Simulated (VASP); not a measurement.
# Zn3Cd7Te10 (an interface model) in VASP: single point with PBEsol

Aim: the single point of Zn3Cd7Te10 (an interface model) with PBEsol.

Program: VASP 6.6.1. These are calculated values, not measurements. Logs are shortened: lines on timing, memory, paths and dates and some standing lists are left out, and cuts for length are marked.

**1. The cell of the first run**

The cell holds layers of an interface, 20 atoms: a = 4.589 Å, b = 4.589 Å, c = 31.335 Å, α = 90.00°, β = 90.00°, γ = 90.00°.

**2. Single point, PBEsol**

The input, INCAR:

```
PREC = Accurate
ENCUT = 400
EDIFF = 1E-6
ISMEAR = -1
SIGMA = 0.05
LREAL = False
LASPH = True
NELM = 120
ALGO = Normal
ISIF = 2
LWAVE = False
LCHARG = True
GGA = PS
LELF = True
LVHAR = True
NBANDS = 106
GGA_COMPAT = False
```

The input, KPOINTS:

```
Automatic mesh
0
Gamma
  1 1 1
  0.5 0.5 0.5
```

The input, POSCAR:

```
Zn3Cd7Te10
1.0
    3.2446380000      3.2446380000      0.0000000000
   -3.2446380000      3.2446380000      0.0000000000
    0.0000000000      0.0000000000     31.3350990000
Cd Zn Te
7 3 10
Direct
    0.0039180000      0.9969930000      0.0003660000
    0.0055390000      0.9983940000      0.2076880000
    0.0012570000      0.0009870000      0.4145100000
    0.9940280000      0.9935760000      0.6223790000
    0.5015970000      0.5057950000      0.1039570000
    0.4933850000      0.4990170000      0.3108750000
    0.5050230000      0.4986210000      0.5184470000
    0.0030930000      0.9939370000      0.8168520000
    0.5024870000      0.4983810000      0.7242460000
    0.4943850000      0.5024360000      0.9079930000
    0.4951520000      0.0006810000      0.0520350000
    0.4953750000      0.0036050000      0.2586360000
    0.5065970000      0.0049130000      0.4656800000
    0.5043890000      0.9997380000      0.6719980000
    0.4986850000      0.9967480000      0.8616710000
    0.9944010000      0.5012100000      0.1537010000
    0.0013160000      0.5028460000      0.3609150000
    0.0014080000      0.4976980000      0.5682710000
    0.0000550000      0.4982820000      0.7705890000
    0.0003040000      0.5029260000      0.9533510000
```

Potentials or basis: VASP PAW PBE potentials, release 64 (Cd, Zn, Te).

Started as:

```console
cat potpaw_PBE.64/Cd/POTCAR potpaw_PBE.64/Zn/POTCAR potpaw_PBE.64/Te/POTCAR > POTCAR
mpirun -np 1 vasp_std > vasp.out
```

OUTCAR:

```text
PREC = Accurate
   ENCUT = 400
   EDIFF = 1E-6
   ISMEAR = -1
   LREAL = False
   LASPH = True
   NELM = 120
   ISIF = 2
   GGA = PS

 ion  position               nearest neighbor table
   1  0.004  0.997  0.000-  20 2.70  20 2.75  11 2.78  11 2.84
   2  0.006  0.998  0.208-  12 2.76  12 2.83  16 2.84  16 2.86
   3  0.001  0.001  0.415-  13 2.78  13 2.82  17 2.84  17 2.85
   4  0.994  0.994  0.622-  14 2.73  14 2.81  18 2.84  18 2.87
   5  0.502  0.506  0.104-  16 2.75  11 2.79  16 2.80  11 2.83
   6  0.493  0.499  0.311-  17 2.75  12 2.80  17 2.81  12 2.84
[... 12 lines left out ...]
  19  0.000  0.498  0.771-   8 2.70   9 2.71   9 2.72   8 2.73
  20  0.000  0.503  0.953-  10 2.68   1 2.70  10 2.72   1 2.75

  LATTYP: Found a simple tetragonal cell.
 ALAT       =     4.5886110646
 C/A-ratio  =     6.8288853771

  Lattice vectors:

 A1 = (   3.2446380000,   3.2446380000,   0.0000000000)
 A2 = (  -3.2446380000,   3.2446380000,   0.0000000000)
 A3 = (   0.0000000000,   0.0000000000,  31.3350990000)

Analysis of symmetry for initial positions (statically):
=====================================================================
 Subroutine PRICEL returns:
 Original cell was already a primitive cell.

 Routine SETGRP: Setting up the symmetry group for a
 simple tetragonal supercell.

 Subroutine GETGRP returns: Found  1 space group operations
 (whereof  1 operations were pure point group operations)
 out of a pool of 16 trial point group operations.

The static configuration has the point symmetry C_1 .

Analysis of symmetry for dynamics (positions and initial velocities):
=====================================================================
 Subroutine PRICEL returns:
 Original cell was already a primitive cell.

 Routine SETGRP: Setting up the symmetry group for a
 simple tetragonal supercell.

 Subroutine GETGRP returns: Found  1 space group operations
 (whereof  1 operations were pure point group operations)
 out of a pool of 16 trial point group operations.

The dynamic configuration has the point symmetry C_1 .

 Subroutine INISYM returns: Found  1 space group operations
 (whereof  1 operations are pure point group operations),
 and found     1 'primitive' translations

----------------------------------------------------------------------------------------
[... 107 lines left out ...]
   EDIFFG = 0.1E-04   stopping-criterion for IOM
   NSW    =      0    number of steps for IOM
   IBRION =     -1    ionic relax: 0-MD 1-quasi-New 2-CG
   NFREE  =      0    steps in history (QN), initial steepest desc. (CG)
   ISIF   =      2    stress and relaxation
   ISYM   =      2    0-nonsym 1-usesym 2-fastsym
   POTIM  = 0.5000    time-step for ionic-motion
   TEBEG  =    0.0;   TEEND  =   0.0 temperature during run
   PSTRESS=    0.0 pullay stress
   NELECT =     180.0000    total number of electrons
   NUPDOWN=      -1.0000    fix difference up-down
   EMIN   =  10.00;   EMAX   =-10.00  energy-range for DOS
   EFERMI =   0.00;   METHOD = LEGACY
   ISMEAR =    -1;   SIGMA  =   0.05  broadening in eV -4-tet -1-fermi 0-gaus
   EFERMI_NEDOS =   21; number of points for ismear=-14 and -15
   IALGO  =     38    algorithm
   IMIX   =      4    mixing-type and parameters
     AMIX     =   0.40;   BMIX     =  1.00
     AMIX_MAG =   1.60;   BMIX_MAG =  1.00
  volume/ion in A,a.u.               =      32.99       222.62
  Fermi-wavevector in a.u.,A,eV,Ry     =   1.061780  2.006473 15.338888  1.127376
  Thomas-Fermi vector in A             =   2.197208
   LORBIT       =      0    0 simple, 1 ext, 2 COOP (PROOUT), +10 PAW based schemes
   GGA     = PS    functional components
   LHFCALC =     F    Hartree Fock is set to
   AEXX    =    0.0000 exact exchange contribution
   IVDW    =     0    specifies the selected vdW correction
   LEPSILON=     F    determine dielectric tensor
   LRPA    =     F    only Hartree local field effects (RPA)
 non-spin polarized calculation
  energy-cutoff  :      400.00
  volume of cell :      659.77
 maximum number of plane-waves:     11920
 NGX is ok and might be reduce to    28
   NGX = 15   NGY = 15   NGZ =103

 number of electron     179.9999997 magnetization

 Free energy of the ion-electron system (eV)
  ---------------------------------------------------
  ext. energy  EPLUGINS =         0.00000000
  ---------------------------------------------------
  free energy    TOTEN  =       -83.25267389 eV

  energy without entropy =      -83.25267389  energy(sigma->0) =      -83.25267389

 E-fermi :   1.5568     XC(G=0):  -8.8380

 val. band max:        0.2991979754   @ k =   0.5000   0.5000   0.5000
 cond. band min:       4.6895223564   @ k =   0.5000   0.5000   0.5000
 fundamental gap:      4.3903243810
 Fermi energy:         1.5568241315

 k-point     1 :       0.5000    0.5000    0.5000
  band No.  band energies     occupation
      1      -8.8343      2.00000
      2      -8.6601      2.00000
      3      -8.6340      2.00000
      4      -8.6149      2.00000
      5      -8.6143      2.00000
      6      -8.6008      2.00000
[... 94 lines left out ...]
    101       5.7727      0.00000
    102       5.7820      0.00000
 [bands above 102 left out]

------------------------ aborting loop because EDIFF is reached ----------------------------------------

  FORCE on cell =-STRESS in cart. coord.  units (eV):
  Direction    XX          YY          ZZ          XY          YZ          ZX
  --------------------------------------------------------------------------------------
  -------------------------------------------------------------------------------------
  Total      -41.6085943    -41.6157713    -42.4862608      1.3394480      0.4744204     -0.2462190
  in kB     -101.0415639   -101.0589922   -103.1728733      3.2526914      1.1520740     -0.5979138
  external PRESSURE =    -101.7578098 kB  Pullay stress =       0.0000000 kB

 VOLUME and BASIS-vectors are now :
 -----------------------------------------------------------------------------
  energy-cutoff  :      400.00
  volume of cell :      659.77
      direct lattice vectors                 reciprocal lattice vectors
     3.244638000  3.244638000  0.000000000     0.154100396  0.154100396  0.000000000
    -3.244638000  3.244638000  0.000000000    -0.154100396  0.154100396  0.000000000
     0.000000000  0.000000000 31.335099000     0.000000000  0.000000000  0.031913095

 POSITION                                       TOTAL-FORCE (eV/Angst)
 -----------------------------------------------------------------------------------
     -3.22217      3.24759      0.01147        -0.271887      0.003011      0.529703
     -3.22146      3.25740      6.50792        -0.233417     -0.145491     -0.276385
      0.00088      0.00728     12.98871         0.048616      0.119882     -0.209532
      0.00147      6.44906     19.50231         0.142806      0.260648     -0.432020
     -0.01362      3.26862      3.25750        -0.071304     -0.223726     -0.209352
     -0.01827      3.21999      9.74130         0.054213      0.207357     -0.208328
[... 12 lines left out ...]
     -1.61657      1.61692     24.14648         0.089696     -0.016227     -0.110675
     -1.63083      1.63280     29.87335         0.075967     -0.240627     -0.510229
 -----------------------------------------------------------------------------------
    total drift:                                0.001370      0.000505      0.005456

  FREE ENERGIE OF THE ION-ELECTRON SYSTEM (eV)
  ---------------------------------------------------
  free  energy   TOTEN  =       -83.2526738892 eV

  energy  without entropy=      -83.2526738891  energy(sigma->0) =      -83.25267389
```

OSZICAR:

```text
N       E                     dE             d eps       ncg     rms          rms(c)
DAV:   1     0.108178262871E+04    0.10818E+04   -0.67054E+04   212   0.127E+03
DAV:   2     0.123459215997E+02   -0.10694E+04   -0.10268E+04   220   0.332E+02
DAV:   3    -0.819442765400E+02   -0.94290E+02   -0.93594E+02   224   0.108E+02
DAV:   4    -0.848189554325E+02   -0.28747E+01   -0.28691E+01   240   0.183E+01
DAV:   5    -0.848934280661E+02   -0.74473E-01   -0.74443E-01   264   0.277E+00    0.112E+01
DAV:   6    -0.833270581256E+02    0.15664E+01   -0.58365E+00   246   0.176E+01    0.833E+00
DAV:   7    -0.832783644959E+02    0.48694E-01   -0.10394E+00   240   0.350E+00    0.499E+00
DAV:   8    -0.832516228733E+02    0.26742E-01   -0.82132E-02   220   0.145E+00    0.796E-01
DAV:   9    -0.832518758189E+02   -0.25295E-03   -0.13562E-02   272   0.856E-01    0.361E-01
DAV:  10    -0.832522070166E+02   -0.33120E-03   -0.24673E-03   216   0.344E-01    0.267E-01
DAV:  11    -0.832525588611E+02   -0.35184E-03   -0.10619E-03   220   0.191E-01    0.743E-02
DAV:  12    -0.832526405839E+02   -0.81723E-04   -0.16030E-04   232   0.636E-02    0.264E-02
DAV:  13    -0.832526619288E+02   -0.21345E-04   -0.26199E-05   228   0.278E-02    0.156E-02
DAV:  14    -0.832526723592E+02   -0.10430E-04   -0.16707E-05   204   0.110E-02    0.473E-03
DAV:  15    -0.832526736623E+02   -0.13031E-05   -0.14718E-06   152   0.600E-03    0.274E-03
DAV:  16    -0.832526738892E+02   -0.22696E-06   -0.23876E-07   132   0.275E-03
   1 F= -.83252674E+02 E0= -.83252674E+02  d E =-.951776E-10
```

stdout:

```text
POSCAR found type information on POSCAR CdZnTe
 POSCAR found :  3 types and      20 ions
 scaLAPACK will be used
 -----------------------------------------------------------------------------
|                                                                             |
|                                                                             |
|     You have a (more or less) 'large supercell' and for larger cells it     |
|     might be more efficient to use real-space projection operators.         |
|     Therefore, try LREAL= Auto in the INCAR file.                           |
|     Mind: For very accurate calculation, you might also keep the            |
|     reciprocal projection scheme (i.e. LREAL=.FALSE.).                      |
|                                                                             |
 -----------------------------------------------------------------------------

 -----------------------------------------------------------------------------
|                                                                             |
|                                                                             |
|     You enforced a specific xc type in the INCAR file but a different       |
|     I HOPE YOU KNOW WHAT YOU ARE DOING!                                     |
|                                                                             |
 -----------------------------------------------------------------------------

 LDA part: xc-table for (Slater+PW92), standard interpolation
 POSCAR, INCAR and KPOINTS ok, starting setup
 FFT: planning ... GRIDC
 FFT: planning ... GRID_SOFT
 FFT: planning ... GRID
 WAVECAR not read
 entering main loop
```

It used 140 s of CPU time on 1 thread of Intel Xeon 8481C, on a shared host.

Results:

```yaml
Free_energy: -83.2527 eV
Pressure: -10.2 GPa
Largest_force: 0.852 eV/Å
```

Forces on the atoms (eV/Å):
```
Cd  -0.272  0.003  0.530
Cd  -0.233 -0.145 -0.276
Cd   0.049  0.120 -0.210
Cd   0.143  0.261 -0.432
Cd  -0.071 -0.224 -0.209
Cd   0.054  0.207 -0.208
Cd  -0.139  0.034 -0.270
Zn  -0.114 -0.007 -0.116
Zn  -0.031 -0.002 -0.465
Zn   0.136  0.019 -0.069
Te   0.088  0.236  0.035
Te   0.255  0.088  0.100
Te   0.002 -0.225  0.117
Te  -0.178 -0.237  0.799
Te  -0.018  0.133  0.129
Te   0.186  0.141  0.421
Te  -0.110 -0.172  0.347
Te   0.089  0.027  0.397
Te   0.090 -0.016 -0.111
Te   0.076 -0.241 -0.510
```

Stress tensor (GPa, compression positive):
```
-10.10   0.33  -0.06
  0.33 -10.11   0.12
 -0.06   0.12 -10.32
```

Caveat: the k points lie up to 1.37 Å⁻¹ apart, too coarse for converged energies, forces and pressures; the PAW data sets were made with another functional, which shifts forces and pressure a little; spin-orbit coupling is left out, which moves the levels of the heavy elements.
